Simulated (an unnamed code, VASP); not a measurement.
## Two plane-wave programs on Rb2BrCl

Contents of POSCAR:

```
Rb2BrCl
1.0
    2.4373255592      1.4071905677      7.9739247484
   -2.4373255592      1.4071905677      7.9739247484
    0.0000000000     -2.8143811354      7.9739247484
Cl Br Rb
1 1 2
Direct
    1.0000000000      0.0000000000      0.0000000000
    0.5000000000      0.5000000000      0.5000000000
    0.2539867098      0.2539867098      0.2539867098
    0.7460132902      0.7460132902      0.7460132902
```

File INCAR.step1:

```
PREC     = Accurate       # precision mode
ENCUT    = 520            # plane-wave cutoff, eV
ISMEAR   = 0              # smearing method
SIGMA    = 0.01           # smearing width, eV
LREAL    = F              # projectors in reciprocal space
LASPH    = T              # aspherical terms in the spheres
NELM     = 100            # most SCF steps
NBANDS   = 24             # bands
GGA      = PE             # functional
ALGO     = Normal         # electronic algorithm
EDIFF    = 1E-4           # SCF threshold, eV
LWAVE    = T              # write WAVECAR
LCHARG   = F              # write CHGCAR
```

File INCAR.step2:

```
PREC     = Accurate       # precision mode
ENCUT    = 520            # plane-wave cutoff, eV
EDIFF    = 1E-6           # SCF threshold, eV
ISMEAR   = 0              # smearing method
SIGMA    = 0.01           # smearing width, eV
LREAL    = F              # projectors in reciprocal space
LASPH    = T              # aspherical terms in the spheres
NELM     = 100            # most SCF steps
ALGO     = Normal         # electronic algorithm
ISIF     = 2              # what is computed and relaxed
LWAVE    = F              # write WAVECAR
LCHARG   = T              # write CHGCAR
METAGGA  = R2SCAN         # meta-GGA
LMIXTAU  = T            
LELF     = T              # ELF
LVHAR    = T            
NBANDS   = 24             # bands
ISTART   = 1
```

Contents of KPOINTS:

```
Automatic mesh
0
Gamma
  6 6 6
```

Input for the unnamed code:

```yaml
crystal:
  lattice:
    - [2.4373255592, 1.4071905677, 7.9739247484]
    - [-2.4373255592, 1.4071905677, 7.9739247484]
    - [0.0, -2.8143811354, 7.9739247484]
  atoms:
    - { symbol: Cl, position: [1.0, 0.0, 0.0] }
    - { symbol: Br, position: [0.5, 0.5, 0.5] }
    - { symbol: Rb, position: [0.2539867098, 0.2539867098, 0.2539867098] }
    - { symbol: Rb, position: [0.7460132902, 0.7460132902, 0.7460132902] }
kpoints:
  mp_grid: { grid: [6, 6, 6] }
hamiltonian:
  xc: r2scan
scf:
  occupations: { method: fixed }
  n_extra_bands: 5
output:
  forces: true
  stress: true
  eigenvalues: true
```

Alike in both runs: task single point; functional r2SCAN; k mesh 6 × 6 × 6; no spin polarisation.

|  | VASP | unnamed code |
| --- | --- | --- |
| version | VASP 6.6.1 | unnamed code |
| potentials or method | VASP PAW PBE potentials, release 64 (Cl, Br, Rb_sv) | plane waves, PAW |
| plane-wave cutoff (eV) | 520 | 500 |
| occupations | gaussian, width 0.01 eV | fixed |
| valence electrons in the cell | 32 | 32 |

```tsv
	VASP	unnamed code	unnamed code less VASP
gap on the k mesh at the Fermi level (eV)	4.87	4.87	-0.001
pressure (GPa)	-0.7	-0.8	0.00
rms of the force components (eV/Å)	0.005	0.005	-0.0001
```

VASP's potentials were made for PBE, not for r2SCAN. Atom by atom the forces differ by 0.000 eV/Å (rms over components).

Run times:

- unnamed code: 7.5 s of wall time on 2 threads of an Arm Neoverse V1, started by `dft run input.yaml --threads 2 --pin off --max-ram 2764MiB --backend cpu --events-out ev --progress --plain --runs-dir out`.

Each run was timed once on a host shared with other jobs, which can slow it. A run may also have computed things that aren't shown. The unnamed code was a development build. These times show the scale of the cost.
